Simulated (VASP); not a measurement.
# Hf8CO in VASP: single point with PBE+D3(BJ)

Aim: the single point of Hf8CO with PBE+D3(BJ).

All numbers are computed with VASP 6.6.1; they aren't measurements. Logs are shortened: lines on timing, memory, paths and dates and some standing lists are left out, and cuts for length are marked.

**1. The cell of the first run**

The cell holds a slab with vacuum, 10 atoms: a = 6.342 Å, b = 5.017 Å, c = 22.217 Å, α = 90.00°, β = 90.00°, γ = 90.00°.

**2. Single point, PBE+D3(BJ)**

INCAR

```
SYSTEM = Hf8CO
PREC = Accurate
ENCUT = 520
EDIFF = 1E-6
ISMEAR = 0
SIGMA = 0.1
LREAL = .FALSE.
LASPH = .TRUE.
NELM = 100
ALGO = Normal
ISIF = 2
LWAVE = .FALSE.
LCHARG = .FALSE.
LDIPOL = .TRUE.
IDIPOL = 3
DIPOL = 0.5 0.5 0.311
GGA = PE
IVDW = 12
NBANDS = 56
```

KPOINTS

```
regular mesh
0
G
  4 6 1
  0 0 0
```

POSCAR

```
Hf8CO
1.0
    6.3423521406      0.0000000000      0.0000000000
    0.0000000000      5.0167614026      0.0000000000
    0.0000000000      0.0000000000     22.2165201410
Hf O C
8 1 1
Direct
    0.0000000000      0.7500000000      0.1800461987
    0.5000000000      0.7500000000      0.1800461987
    0.2500000000      0.2500000000      0.2212515573
    0.7500000000      0.2500000000      0.2212515573
    0.2500000000      0.7500000000      0.2958148764
    0.7500000000      0.7500000000      0.2958148764
    0.0000000000      0.2500000000      0.3360796422
    0.5000000000      0.2500000000      0.3360796422
    0.1250000000      0.5000000000      0.4981212211
    0.1250000000      0.5000000000      0.5498845032
```

Potentials or basis: VASP PAW PBE potentials, release 64 (Hf_pv, O, C).

Launch:

```console
cat potpaw_PBE.64/Hf_pv/POTCAR potpaw_PBE.64/O/POTCAR potpaw_PBE.64/C/POTCAR > POTCAR
mpirun -np 1 vasp_std > vasp.out
```

OUTCAR:

```text
SYSTEM = Hf8CO
   PREC = Accurate
   ENCUT = 520
   EDIFF = 1E-6
   ISMEAR = 0
   LREAL = .FALSE.
   LASPH = .TRUE.
   NELM = 100
   ISIF = 2
   GGA = PE
   IVDW = 12
 IVDW          = 12

 ion  position               nearest neighbor table
   1  0.000  0.750  0.180-   5 3.02   6 3.02   3 3.11   4 3.11   3 3.11   4 3.11   2 3.17   2 3.17

   2  0.500  0.750  0.180-   5 3.02   6 3.02   3 3.11   4 3.11   3 3.11   4 3.11   1 3.17   1 3.17

   3  0.250  0.250  0.221-   7 3.00   8 3.00   5 3.01   5 3.01   1 3.11   1 3.11   2 3.11   2 3.11
                             4 3.17   4 3.17
   4  0.750  0.250  0.221-   7 3.00   8 3.00   6 3.01   6 3.01   1 3.11   1 3.11   2 3.11   2 3.11
                             3 3.17   3 3.17
   5  0.250  0.750  0.296-   3 3.01   3 3.01   1 3.02   2 3.02   8 3.10   7 3.10   7 3.10   8 3.10
                             6 3.17   6 3.17
   6  0.750  0.750  0.296-   4 3.01   4 3.01   1 3.02   2 3.02   8 3.10   7 3.10   7 3.10   8 3.10
                             5 3.17   5 3.17
   7  0.000  0.250  0.336-   3 3.00   4 3.00   5 3.10   6 3.10   5 3.10   6 3.10   8 3.17   8 3.17

   8  0.500  0.250  0.336-   3 3.00   4 3.00   5 3.10   6 3.10   5 3.10   6 3.10   7 3.17   7 3.17

   9  0.125  0.500  0.498-  10 1.15
  10  0.125  0.500  0.550-   9 1.15

  LATTYP: Found a simple orthorhombic cell.
 ALAT       =     5.0167614026
 B/A-ratio  =     1.2642323666
 C/A-ratio  =     4.4284585927

  Lattice vectors:

 A1 = (   0.0000000000,  -5.0167614026,   0.0000000000)
 A2 = (   6.3423521406,   0.0000000000,   0.0000000000)
 A3 = (   0.0000000000,   0.0000000000,  22.2165201410)

Analysis of symmetry for initial positions (statically):
=====================================================================
 Subroutine PRICEL returns:
 Original cell was already a primitive cell.

 Routine SETGRP: Setting up the symmetry group for a
 simple orthorhombic supercell.

 Subroutine GETGRP returns: Found  1 space group operations
 (whereof  1 operations were pure point group operations)
 out of a pool of  8 trial point group operations.

The static configuration has the point symmetry C_1 .

Analysis of symmetry for dynamics (positions and initial velocities):
=====================================================================
 Subroutine PRICEL returns:
 Original cell was already a primitive cell.

 Routine SETGRP: Setting up the symmetry group for a
 simple orthorhombic supercell.

 Subroutine GETGRP returns: Found  1 space group operations
[... 124 lines left out ...]
   EFERMI_NEDOS =   21; number of points for ismear=-14 and -15
   IALGO  =     38    algorithm
   IMIX   =      4    mixing-type and parameters
     AMIX     =   0.40;   BMIX     =  1.00
     AMIX_MAG =   1.60;   BMIX_MAG =  1.00
  volume/ion in A,a.u.               =      70.69       477.03
  Fermi-wavevector in a.u.,A,eV,Ry     =   0.823580  1.556340  9.228611  0.678284
  Thomas-Fermi vector in A             =   1.935115
   LORBIT       =      0    0 simple, 1 ext, 2 COOP (PROOUT), +10 PAW based schemes
   GGA     = PE    functional components
   LHFCALC =     F    Hartree Fock is set to
   AEXX    =    0.0000 exact exchange contribution
   IVDW    =    12    specifies the selected vdW correction
   LEPSILON=     F    determine dielectric tensor
   LRPA    =     F    only Hartree local field effects (RPA)
 non-spin polarized calculation
 Gauss-broadening in eV      SIGMA  =   0.10
  energy-cutoff  :      520.00
  volume of cell :      706.89
 maximum number of plane-waves:     19136
   NGX = 23   NGY = 19   NGZ = 83

 dipolmoment           0.000000      0.000000     -0.003272 electrons x Angstroem

 number of electron      89.9999985 magnetization

 dipolmoment           0.000000      0.000000      0.013419 electrons x Angstroem

 Free energy of the ion-electron system (eV)
  ---------------------------------------------------
  ext. energy  EPLUGINS =         0.00000000
  ---------------------------------------------------
  free energy    TOTEN  =       -86.70779765 eV

  energy without entropy =      -86.64713334  energy(sigma->0) =      -86.67746550

 E-fermi :  -1.3083     XC(G=0):  -4.2390

 val. band max:       -1.3289832899   @ k =  -0.2500   0.3333   0.0000
 cond. band min:      -1.2596120832   @ k =   0.2500   0.0000   0.0000
 fundamental gap:      0.0693712067
 Fermi energy:        -1.3082920939

 k-point     1 :       0.0000    0.0000    0.0000
  band No.  band energies     occupation
      1     -32.5801      2.00000
      2     -32.5661      2.00000
      3     -32.5435      2.00000
      4     -32.5311      2.00000
      5     -32.4895      2.00000
      6     -32.4579      2.00000
[... 815 lines left out ...]
     55      -0.4470      0.00000
     56      -0.4434      0.00000

------------------------ aborting loop because EDIFF is reached ----------------------------------------

 vacuum level on the upper side and lower side of the slab       (xc-potential included)         0.032        -0.042

 Edisp (eV)   -2.07560

 E8    (eV) :    -1.1456

  FORCE on cell =-STRESS in cart. coord.  units (eV):
  Direction    XX          YY          ZZ          XY          YZ          ZX
  --------------------------------------------------------------------------------------
  -------------------------------------------------------------------------------------
  Total      -8.11405    -0.96742    -1.44172    -0.00729    -0.07932    -0.01423
  in kB     -18.39071    -2.19269    -3.26770    -0.01653    -0.17979    -0.03226
  external pressure =       -7.95 kB  Pullay stress =        0.00 kB

 VOLUME and BASIS-vectors are now :
 -----------------------------------------------------------------------------
  energy-cutoff  :      520.00
  volume of cell :      706.89
      direct lattice vectors                 reciprocal lattice vectors
     6.342352141  0.000000000  0.000000000     0.157670211  0.000000000  0.000000000
     0.000000000  5.016761403  0.000000000     0.000000000  0.199331784  0.000000000
     0.000000000  0.000000000 22.216520141     0.000000000  0.000000000  0.045011550

 POSITION                                       TOTAL-FORCE (eV/Angst)
 -----------------------------------------------------------------------------------
      0.00000      3.76257      4.00000         0.000750      0.001115      0.139382
      3.17118      3.76257      4.00000        -0.001882      0.006091      0.146856
      1.58559      1.25419      4.91544         0.004292      0.000077     -0.086372
      4.75676      1.25419      4.91544        -0.005386     -0.001987     -0.088224
      1.58559      3.76257      6.57198        -0.004514      0.010315     -0.034153
      4.75676      3.76257      6.57198         0.003543      0.005269     -0.005905
      0.00000      1.25419      7.46652        -0.021960      0.003615     -0.007811
      3.17118      1.25419      7.46652         0.032072     -0.008055     -0.051832
      0.79279      2.50838     11.06652        -0.009699     -0.028366      0.678219
      0.79279      2.50838     12.21652         0.002783      0.011926     -0.690159
 -----------------------------------------------------------------------------------
    total drift:                               -0.000026      0.000062      0.000225

  FREE ENERGIE OF THE ION-ELECTRON SYSTEM (eV)
  ---------------------------------------------------
  free  energy   TOTEN  =       -88.7833970258 eV

  energy  without entropy=      -88.7227327169  energy(sigma->0) =      -88.75306487

 vacuum level on the upper side and lower side of the slab         2.662         2.586
```

OSZICAR:

```text
N       E                     dE             d eps       ncg     rms          rms(c)
DAV:   1     0.409871814573E+03    0.40987E+03   -0.46548E+04  2128   0.128E+03
DAV:   2    -0.483570171092E+02   -0.45823E+03   -0.44562E+03  1976   0.283E+02
DAV:   3    -0.921413545359E+02   -0.43784E+02   -0.42283E+02  1784   0.654E+01
[... 21 lines left out ...]
DAV:  25    -0.867077779617E+02   -0.12370E-04   -0.40931E-06  1568   0.591E-03    0.171E-02
DAV:  26    -0.867077896342E+02   -0.11673E-04   -0.15189E-06  1384   0.459E-03    0.112E-02
DAV:  27    -0.867077952063E+02   -0.55721E-05   -0.18857E-06  1424   0.421E-03    0.415E-03
DAV:  28    -0.867077964968E+02   -0.12905E-05   -0.24889E-07  1120   0.184E-03    0.218E-03
DAV:  29    -0.867077978860E+02   -0.13893E-05   -0.27239E-07  1176   0.142E-03    0.192E-03
DAV:  30    -0.867077976530E+02    0.23301E-06   -0.29581E-07  1208   0.114E-03
   1 F= -.88783397E+02 E0= -.88753065E+02  d E =-.606643E-01
```

stdout:

```text
POSCAR found type information on POSCAR HfO C
 POSCAR found :  3 types and      10 ions
 scaLAPACK will be used
 LDA part: xc-table for (Slater+PW92), standard interpolation
 POSCAR, INCAR and KPOINTS ok, starting setup
 FFT: planning ... GRIDC
 FFT: planning ... GRID_SOFT
 FFT: planning ... GRID
 WAVECAR not read
 entering main loop
```

Wall time 32 min (1 thread of Intel Xeon Platinum 8259CL at 2.50GHz (Skylake/Cascade Lake), shared host); peak memory 0.92 GiB.

What came out:

| Item | Value |
| --- | --- |
| Free energy | -88.7834 eV |
| Largest force | 0.690 eV/Å |
| Band gap on the k mesh | zero (bands 45 and 46 overlap by 0.45 eV) |
| Dispersion energy per atom | -0.208 eV |

Forces on the atoms (eV/Å):
```
Hf   0.001  0.001  0.139
Hf  -0.002  0.006  0.147
Hf   0.004  0.000 -0.086
Hf  -0.005 -0.002 -0.088
Hf  -0.005  0.010 -0.034
Hf   0.004  0.005 -0.006
Hf  -0.022  0.004 -0.008
Hf   0.032 -0.008 -0.052
O   -0.010 -0.028  0.678
C    0.003  0.012 -0.690
```

Caveat: spin-orbit coupling is left out, which moves the levels of the heavy elements.

The gap in the log of VASP goes by the Fermi energy; the results here count the filled bands.